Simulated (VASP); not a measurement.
# RbBr (P4/mmm) in VASP: notebook

The runs below take RbBr through single point, with PBEsol.

All numbers are computed with VASP 6.6.1; they aren't measurements. Logs are shortened: lines on timing, memory, paths and dates and some standing lists are left out, and cuts for length are marked.

## Step 1: The cell of the first run

Symmetry: P4/mmm, No. 123, tetragonal system. The conventional cell has a = 3.989 Å, b = 3.989 Å, c = 4.108 Å, α = 90.00°, β = 90.00°, γ = 90.00°. Within 4.6 Å of Rb (site symmetry 4/mmm) lie 8 Br at 3.49 Å and 6 Rb at 3.99 to 4.11 Å. Within 4.6 Å of Br (site symmetry 4/mmm) lie 8 Rb at 3.49 Å and 6 Br at 3.99 to 4.11 Å.

## Step 2: Single point, PBEsol (in-plane strain -0.02, then relaxed in part)

The input, INCAR:

```
SYSTEM = RbBr
PREC = Accurate ; ENCUT = 520
EDIFF = 1E-6 ; ISMEAR = 0
SIGMA = 0.01 ; LREAL = .False.
LASPH = .True. ; NELM = 80
ALGO = Normal ; ISIF = 2
LWAVE = .False. ; LCHARG = .False.
GGA = PS ; NBANDS = 15
```

The input, KPOINTS:

```
regular mesh
0
Gamma
  6 6 6
  0 0 0
```

The input, POSCAR:

```
RbBr
1.0
    3.9886873129      0.0000000000      0.0000000000
    0.0000000000      3.9886873129      0.0000000000
    0.0000000000      0.0000000000      4.1083541917
Rb Br
1 1
Direct
    0.0000000000      0.0000000000      0.0000000000
    0.5000000000      0.5000000000      0.5000000000
```

Potentials or basis: VASP PAW PBE potentials, release 64 (Rb_sv, Br).

Run with:

```sh
$ cat potpaw_PBE.64/Rb_sv/POTCAR potpaw_PBE.64/Br/POTCAR > POTCAR
$ mpirun -np 1 vasp_std > vasp.out
```

OUTCAR:

```text
SYSTEM = RbBr
   PREC = Accurate
   ENCUT = 520
   EDIFF = 1E-6
   ISMEAR = 0
   LREAL = .False.
   LASPH = .True.
   NELM = 80
   ISIF = 2
   GGA = PS

 ion  position               nearest neighbor table
   1  0.000  0.000  0.000-   2 3.49   2 3.49   2 3.49   2 3.49   2 3.49   2 3.49   2 3.49   2 3.49

   2  0.500  0.500  0.500-   1 3.49   1 3.49   1 3.49   1 3.49   1 3.49   1 3.49   1 3.49   1 3.49

  LATTYP: Found a simple tetragonal cell.
 ALAT       =     3.9886873129
 C/A-ratio  =     1.0300015693

  Lattice vectors:

 A1 = (   3.9886873129,   0.0000000000,   0.0000000000)
 A2 = (   0.0000000000,   3.9886873129,   0.0000000000)
 A3 = (   0.0000000000,   0.0000000000,   4.1083541917)

Analysis of symmetry for initial positions (statically):
=====================================================================
 Subroutine PRICEL returns:
 Original cell was already a primitive cell.

 Routine SETGRP: Setting up the symmetry group for a
 simple tetragonal supercell.

 Subroutine GETGRP returns: Found 16 space group operations
 (whereof 16 operations were pure point group operations)
 out of a pool of 16 trial point group operations.

The static configuration has the point symmetry D_4h.

Analysis of symmetry for dynamics (positions and initial velocities):
=====================================================================
 Subroutine PRICEL returns:
 Original cell was already a primitive cell.

 Routine SETGRP: Setting up the symmetry group for a
 simple tetragonal supercell.

 Subroutine GETGRP returns: Found 16 space group operations
 (whereof 16 operations were pure point group operations)
 out of a pool of 16 trial point group operations.

The dynamic configuration has the point symmetry D_4h.

 Subroutine INISYM returns: Found 16 space group operations
 (whereof 16 operations are pure point group operations),
 and found     1 'primitive' translations

----------------------------------------------------------------------------------------

                                     Primitive cell

  volume of cell :      65.3624

  direct lattice vectors                    reciprocal lattice vectors
     3.988687313  0.000000000  0.000000000     0.250709048  0.000000000  0.000000000
     0.000000000  3.988687313  0.000000000     0.000000000  0.250709048  0.000000000
     0.000000000  0.000000000  4.108354192     0.000000000  0.000000000  0.243406472

  length of vectors
     3.988687313  3.988687313  4.108354192     0.250709048  0.250709048  0.243406472

  position of ions in fractional coordinates (direct lattice)
     0.000000000  0.000000000  0.000000000
     0.500000000  0.500000000  0.500000000

  ion indices of the primitive-cell ions
   primitive index   ion index
                 1           1
                 2           2

----------------------------------------------------------------------------------------

 KPOINTS: regular mesh

Automatic generation of k-mesh.
 Grid dimensions read from file:
 generate k-points for:    6    6    6

 Generating k-lattice:

  Cartesian coordinates                     Fractional coordinates (reciprocal lattice)
     0.041784841  0.000000000  0.000000000     0.166666667  0.000000000  0.000000000
     0.000000000  0.041784841  0.000000000     0.000000000  0.166666667  0.000000000
     0.000000000  0.000000000  0.040567745     0.000000000  0.000000000  0.166666667

  Length of vectors
     0.041784841  0.041784841  0.040567745

  Shift w.r.t. Gamma in fractional coordinates (k-lattice)
     0.000000000  0.000000000  0.000000000

 Subroutine IBZKPT returns following result:
 ===========================================

 Found     40 irreducible k-points:

 Following reciprocal coordinates:
            Coordinates               Weight
  0.000000  0.000000  0.000000      1.000000
  0.166667  0.000000  0.000000      4.000000
  0.333333  0.000000  0.000000      4.000000
  0.500000  0.000000  0.000000      2.000000
  0.166667  0.166667  0.000000      4.000000
  0.333333  0.166667  0.000000      8.000000
[... 16 lines left out ...]
  0.333333  0.000000  0.333333      8.000000
  0.500000  0.000000  0.333333      4.000000
 [... further k-points ...]
   k-points           NKPTS =     40   k-points in BZ     NKDIM =     40   number of bands    NBANDS=     15
   number of dos      NEDOS =    301   number of ions     NIONS =      2
   total plane-waves  NPLWV =  28800
   dimension x,y,z NGX =    30 NGY =   30 NGZ =   32
   dimension x,y,z NGXF=    60 NGYF=   60 NGZF=   64
   ions per type =               1   1
   NGX,Y,Z   is equivalent  to a cutoff of  12.50, 12.50, 12.95 a.u.
   NGXF,Y,Z  is equivalent  to a cutoff of  25.01, 25.01, 25.90 a.u.
 SYSTEM =  RbBr
   PREC   = accura    normal or accurate (medium, high low for compatibility)
   ISTART =      0    job   : 0-new  1-cont  2-samecut
   ICHARG =      2    charge: 1-file 2-atom 10-const
   ISPIN  =      1    spin polarized calculation?
[... 34 lines left out ...]
   LEPSILON=     F    determine dielectric tensor
   LRPA    =     F    only Hartree local field effects (RPA)
 non-spin polarized calculation
 Gauss-broadening in eV      SIGMA  =   0.01
  energy-cutoff  :      520.00
  volume of cell :       65.36
 maximum number of plane-waves:      1787
 NGX is ok and might be reduce to    30
   NGX = 15   NGY = 15   NGZ = 15

 number of electron      15.9999999 magnetization

 Free energy of the ion-electron system (eV)
  ---------------------------------------------------
  ext. energy  EPLUGINS =         0.00000000
  ---------------------------------------------------
  free energy    TOTEN  =        -6.29238452 eV

  energy without entropy =       -6.29238452  energy(sigma->0) =       -6.29238452

 E-fermi :  -0.2979     XC(G=0):  -8.4396

 val. band max:       -0.3563207237   @ k =   0.5000   0.0000   0.5000
 cond. band min:       3.7323355753   @ k =   0.0000   0.0000   0.0000
 fundamental gap:      4.0886562990
 Fermi energy:        -0.2978969159

 k-point     1 :       0.0000    0.0000    0.0000
  band No.  band energies     occupation
      1     -25.3465      2.00000
      2     -13.1725      2.00000
      3      -9.3482      2.00000
      4      -9.3139      2.00000
      5      -9.3139      2.00000
      6      -0.6674      2.00000
      7      -0.5096      2.00000
      8      -0.5096      2.00000
      9       3.7323      0.00000
     10       4.8978      0.00000
     11       5.0091      0.00000
     12       9.5953      0.00000
     13       9.5953      0.00000
     14       9.8676      0.00000
     15      12.2701      0.00000

 k-point     2 :       0.1667    0.0000    0.0000
  band No.  band energies     occupation
      1     -25.3385      2.00000
      2     -13.1699      2.00000
      3      -9.3676      2.00000
      4      -9.3300      2.00000
      5      -9.2974      2.00000
      6      -1.1159      2.00000
      7      -0.6977      2.00000
      8      -0.5305      2.00000
      9       4.4332      0.00000
     10       5.1622      0.00000
     11       5.7069      0.00000
     12       9.4314      0.00000
     13       9.6654      0.00000
     14       9.7711      0.00000
     15      11.1297      0.00000

 k-point     3 :       0.3333    0.0000    0.0000
  band No.  band energies     occupation
      1     -25.3224      2.00000
      2     -13.1684      2.00000
      3      -9.4591      2.00000
      4      -9.2931      2.00000
      5      -9.2639      2.00000
      6      -2.0116      2.00000
      7      -0.7615      2.00000
      8      -0.5753      2.00000
      9       5.7197      0.00000
     10       5.9228      0.00000
     11       7.1365      0.00000
     12       9.2163      0.00000
     13       9.3607      0.00000
     14       9.5072      0.00000
     15      10.2155      0.00000
[... 343 lines left out ...]
 k-point    23 :       0.3333    0.0000    0.3333
  band No.  band energies     occupation
      1     -25.3063      2.00000
      2     -13.0563      2.00000
      3      -9.6324      2.00000
      4      -9.4974      2.00000
      5      -9.2335      2.00000
      6      -1.7005      2.00000
      7      -1.3777      2.00000
      8      -0.4679      2.00000
      9       5.4449      0.00000
     10       6.1759      0.00000
     11       8.0116      0.00000
     12       8.4866      0.00000
     13       8.7251      0.00000
     14       9.1471      0.00000
     15      10.6184      0.00000

 k-point    24 :       0.5000    0.0000    0.3333
  band No.  band energies     occupation
      1     -25.2987      2.00000
      2     -13.0082      2.00000
      3      -9.6892      2.00000
      4      -9.5860      2.00000
      5      -9.2204      2.00000
      6      -1.8019      2.00000
      7      -1.3632      2.00000
      8      -0.4205      2.00000
      9       5.2064      0.00000
     10       6.0801      0.00000
     11       7.9657      0.00000
     12       8.0330      0.00000
     13       8.9911      0.00000
     14      10.0030      0.00000
     15      11.5717      0.00000

 [... further k-points ...]

------------------------ aborting loop because EDIFF is reached ----------------------------------------

  FORCE on cell =-STRESS in cart. coord.  units (eV):
  Direction    XX          YY          ZZ          XY          YZ          ZX
  --------------------------------------------------------------------------------------
  -------------------------------------------------------------------------------------
  Total        0.3959286      0.3959286      0.0190544      0.0000000      0.0000000     -0.0000000
  in kB        9.7050909      9.7050909      0.4670667      0.0000000      0.0000000     -0.0000000
  external PRESSURE =       6.6257495 kB  Pullay stress =       0.0000000 kB

 VOLUME and BASIS-vectors are now :
 -----------------------------------------------------------------------------
  energy-cutoff  :      520.00
  volume of cell :       65.36
      direct lattice vectors                 reciprocal lattice vectors
     3.988687313  0.000000000  0.000000000     0.250709048  0.000000000  0.000000000
     0.000000000  3.988687313  0.000000000     0.000000000  0.250709048  0.000000000
     0.000000000  0.000000000  4.108354192     0.000000000  0.000000000  0.243406472

 POSITION                                       TOTAL-FORCE (eV/Angst)
 -----------------------------------------------------------------------------------
      0.00000      0.00000      0.00000         0.000000      0.000000      0.000000
      1.99434      1.99434      2.05418         0.000000      0.000000      0.000000
 -----------------------------------------------------------------------------------
    total drift:                               -0.000000     -0.000000      0.000000

  FREE ENERGIE OF THE ION-ELECTRON SYSTEM (eV)
  ---------------------------------------------------
  free  energy   TOTEN  =        -6.2923845242 eV

  energy  without entropy=       -6.2923845242  energy(sigma->0) =       -6.29238452
```

Run time: 13 s. Hardware: 1 thread of AMD EPYC 9R45 (Zen 5), shared host; peak memory 0.16 GiB.

Results:

| Quantity | Value |
| --- | --- |
| Free energy | -6.2924 eV |
| Pressure | 0.7 GPa |
| Band gap on the k mesh | 4.09 eV (least direct gap 4.24 eV) |

Stress tensor (GPa, compression positive):
```
0.97 0.00 0.00
0.00 0.97 0.00
0.00 0.00 0.05
```

Levels at points of the mesh, in eV from the valence-band top:
| k point | band 6 | band 7 | band 8 | band 9 | band 10 | band 11 |
| --- | --- | --- | --- | --- | --- | --- |
| (0.00, 0.00, 0.00) | -0.31 | -0.15 | -0.15 | 4.09 | 5.25 | 5.37 |
| (0.50, 0.00, 0.00) | -2.02 | -0.44 | -0.24 | 6.75 | 7.23 | 7.95 |
| (0.50, 0.50, 0.00) | -1.21 | -1.21 | -0.14 | 5.18 | 5.93 | 7.68 |
| (0.00, 0.00, 0.50) | -2.00 | -0.28 | -0.28 | 6.68 | 7.20 | 7.74 |
| (0.50, 0.00, 0.50) | -1.24 | -1.16 | 0.00 | 5.12 | 6.17 | 7.94 |
| (0.50, 0.50, 0.50) | -1.62 | -1.62 | -1.57 | 8.19 | 8.34 | 8.34 |

Caveat: the cell differs from its parent crystal (in-plane strain -0.02, then relaxed in part); the PAW data sets were made with another functional, which shifts forces and pressure a little.

## Step 3: Single point, PBEsol (in-plane strain -0.02)

The input, INCAR:

```
SYSTEM = RbBr
ALGO = Normal
EDIFF = 1E-7
ENCUT = 520
GGA = PS
ISIF = 2
ISMEAR = 0
LASPH = .TRUE.
LCHARG = .FALSE.
LREAL = .FALSE.
LWAVE = .FALSE.
NBANDS = 15
NELM = 60
PREC = Accurate
SIGMA = 0.01
```

The input, KPOINTS:

```
k-points
0
G
  6 6 6
  0 0 0
```

Changes to POSCAR since step 2:

```diff
@@ -4,3 +4,3 @@
     0.0000000000      3.9886873129      0.0000000000
-    0.0000000000      0.0000000000      4.1083541917
+    0.0000000000      0.0000000000      4.1189301640
 Rb Br
```

Potentials or basis: VASP PAW PBE potentials, release 64 (Rb_sv, Br).

Run with:

```sh
$ cat potpaw_PBE.64/Rb_sv/POTCAR potpaw_PBE.64/Br/POTCAR > POTCAR
$ mpirun -np 1 vasp_std > vasp.out
```

Wall time 16 s (1 thread of AMD EPYC 9R45 (Zen 5), shared host); peak memory 0.16 GiB.

Results (log left out):

- Free energy: -6.2924 eV
- Pressure: 0.6 GPa
- Band gap on the k mesh: 4.07 eV (least direct gap 4.23 eV)

Stress tensor (GPa, compression positive):
```
 0.96  0.00  0.00
 0.00  0.96  0.00
 0.00  0.00 -0.05
```

Levels at points of the mesh, in eV from the valence-band top:
| k point | band 5 | band 6 | band 7 | band 8 | band 9 | band 10 | band 11 | band 12 |
| --- | --- | --- | --- | --- | --- | --- | --- | --- |
| (0.00, 0.00, 0.00) | -8.97 | -0.32 | -0.15 | -0.15 | 4.07 | 5.25 | 5.37 | 9.93 |
| (0.50, 0.00, 0.00) | -8.90 | -2.02 | -0.45 | -0.24 | 6.74 | 7.21 | 7.94 | 8.51 |
| (0.50, 0.50, 0.00) | -8.88 | -1.21 | -1.21 | -0.15 | 5.18 | 5.91 | 7.65 | 7.65 |
| (0.00, 0.00, 0.50) | -8.91 | -2.00 | -0.28 | -0.28 | 6.68 | 7.18 | 7.71 | 8.56 |
| (0.50, 0.00, 0.50) | -8.87 | -1.25 | -1.16 | 0.00 | 5.11 | 6.17 | 7.93 | 8.04 |
| (0.50, 0.50, 0.50) | -9.20 | -1.62 | -1.62 | -1.56 | 8.17 | 8.33 | 8.33 | 9.35 |

Caveat: the cell differs from its parent crystal (in-plane strain -0.02); the PAW data sets were made with another functional, which shifts forces and pressure a little. A k mesh can miss the band edges.

## Step 4: Single point, PBEsol (in-plane strain -0.01, then relaxed in part)

The input, INCAR:

```
PREC = Accurate
ENCUT = 520
EDIFF = 1E-6
ISMEAR = 0
SIGMA = 0.01
LREAL = F
LASPH = T
NELM = 60
ALGO = Normal
ISIF = 2
LWAVE = F
LCHARG = F
GGA = PS
NBANDS = 15
```

The input, KPOINTS:

```
Automatic mesh
0
Gamma
  6 6 6
```

The input, POSCAR:

```
RbBr
1.0
    4.0293882039      0.0000000000      0.0000000000
    0.0000000000      4.0293882039      0.0000000000
    0.0000000000      0.0000000000      4.0945096294
Rb Br
1 1
Direct
    0.0000000000      0.0000000000      0.0000000000
    0.5000000000      0.5000000000      0.5000000000
```

Run with:

```sh
$ cat potpaw_PBE.64/Rb_sv/POTCAR potpaw_PBE.64/Br/POTCAR > POTCAR
$ mpirun -np 1 vasp_std > vasp.out
```

Run time: 14 s. Hardware: 1 thread of AMD EPYC 9R45 (Zen 5), shared host; peak memory 0.16 GiB.

The run converged. Its results:

| Quantity | Value |
| --- | --- |
| Free energy | -6.2986 eV |
| Pressure | 0.3 GPa |
| Band gap on the k mesh | 4.06 eV (least direct gap 4.22 eV) |

Stress tensor (GPa, compression positive):
```
0.50 0.00 0.00
0.00 0.50 0.00
0.00 0.00 0.00
```

Levels at points of the mesh, in eV from the valence-band top:
| k point | band 5 | band 6 | band 7 | band 8 | band 9 | band 10 | band 11 | band 12 |
| --- | --- | --- | --- | --- | --- | --- | --- | --- |
| (0.00, 0.00, 0.00) | -8.96 | -0.24 | -0.15 | -0.15 | 4.06 | 5.33 | 5.39 | 9.97 |
| (0.50, 0.00, 0.00) | -8.90 | -1.95 | -0.35 | -0.25 | 6.77 | 7.17 | 7.85 | 8.54 |
| (0.50, 0.50, 0.00) | -8.87 | -1.16 | -1.16 | -0.07 | 5.19 | 6.02 | 7.79 | 7.79 |
| (0.00, 0.00, 0.50) | -8.90 | -1.94 | -0.27 | -0.27 | 6.74 | 7.15 | 7.74 | 8.57 |
| (0.50, 0.00, 0.50) | -8.86 | -1.18 | -1.14 | 0.00 | 5.15 | 6.15 | 7.93 | 7.98 |
| (0.50, 0.50, 0.50) | -9.21 | -1.54 | -1.54 | -1.52 | 8.20 | 8.28 | 8.28 | 9.43 |

Caveat: the cell differs from its parent crystal (in-plane strain -0.01, then relaxed in part); the PAW data sets were made with another functional, which shifts forces and pressure a little.

## Step 5: Single point, PBEsol (in-plane strain -0.005, then relaxed in part)

The input, INCAR:

```
SYSTEM = RbBr
ALGO     = Normal         ! electronic algorithm
EDIFF    = 1E-6           ! SCF threshold, eV
ENCUT    = 520            ! plane-wave cutoff, eV
GGA      = PS             ! functional
ISIF     = 2              ! what is computed and relaxed
ISMEAR   = 0              ! smearing method
LASPH    = .True.         ! aspherical terms in the spheres
LCHARG   = .False.        ! write CHGCAR
LREAL    = .False.        ! projectors in reciprocal space
LWAVE    = .False.        ! write WAVECAR
NBANDS   = 15             ! bands
NELM     = 80             ! most SCF steps
PREC     = Accurate       ! precision mode
SIGMA    = 0.01           ! smearing width, eV
```

The input, KPOINTS:

```
k-points
0
Gamma
  6 6 6
  0 0 0
```

The input, POSCAR:

```
RbBr
1.0
    4.0497386493      0.0000000000      0.0000000000
    0.0000000000      4.0497386493      0.0000000000
    0.0000000000      0.0000000000      4.0822993621
Rb Br
1 1
Direct
    0.0000000000      0.0000000000      0.0000000000
    0.5000000000      0.5000000000      0.5000000000
```

Run with:

```sh
$ cat potpaw_PBE.64/Rb_sv/POTCAR potpaw_PBE.64/Br/POTCAR > POTCAR
$ mpirun -np 1 vasp_std > vasp.out
```

It took 14 s on 1 thread of AMD EPYC 9R45 (Zen 5), shared host; peak memory 0.16 GiB.

The run converged. Its results:

| Quantity | Value |
| --- | --- |
| Free energy | -6.3002 eV |
| Pressure | 0.2 GPa |
| Band gap on the k mesh | 4.05 eV (least direct gap 4.21 eV) |

Stress tensor (GPa, compression positive):
```
0.28 0.00 0.00
0.00 0.28 0.00
0.00 0.00 0.04
```

Levels at points of the mesh, in eV from the valence-band top:
| k point | band 6 | band 7 | band 8 | band 9 | band 10 | band 11 |
| --- | --- | --- | --- | --- | --- | --- |
| (0.00, 0.00, 0.00) | -0.20 | -0.16 | -0.16 | 4.05 | 5.37 | 5.40 |
| (0.50, 0.00, 0.00) | -1.91 | -0.30 | -0.25 | 6.78 | 7.15 | 7.80 |
| (0.50, 0.50, 0.00) | -1.14 | -1.14 | -0.04 | 5.19 | 6.07 | 7.85 |
| (0.00, 0.00, 0.50) | -1.91 | -0.26 | -0.26 | 6.76 | 7.14 | 7.75 |
| (0.50, 0.00, 0.50) | -1.15 | -1.13 | 0.00 | 5.17 | 6.13 | 7.92 |
| (0.50, 0.50, 0.50) | -1.51 | -1.51 | -1.49 | 8.22 | 8.26 | 8.26 |

Caveat: the cell differs from its parent crystal (in-plane strain -0.005, then relaxed in part); the PAW data sets were made with another functional, which shifts forces and pressure a little.

## Step 6: The runs side by side

| cell | gap on the mesh (eV) | pressure (GPa) |
| --- | --- | --- |
| a = 3.989, b = 3.989, c = 4.108 Å, 2 atoms | 4.09 | 0.7 |
| a = 3.989, b = 3.989, c = 4.119 Å, 2 atoms | 4.07 | 0.6 |
| a = 4.029, b = 4.029, c = 4.095 Å, 2 atoms | 4.06 | 0.3 |
| a = 4.050, b = 4.050, c = 4.082 Å, 2 atoms | 4.05 | 0.2 |

Alike in all rows: task single point; level PBEsol; potentials or basis VASP PAW PBE potentials, release 64 (Rb_sv, Br); no spin polarisation; k mesh 6 × 6 × 6; cutoff (eV) 520; smearing gaussian 0.01 eV.

Caveats: the PAW data sets were made with another functional, which shifts forces and pressure a little.

Absolute energies hang on the potentials; compare differences alone.
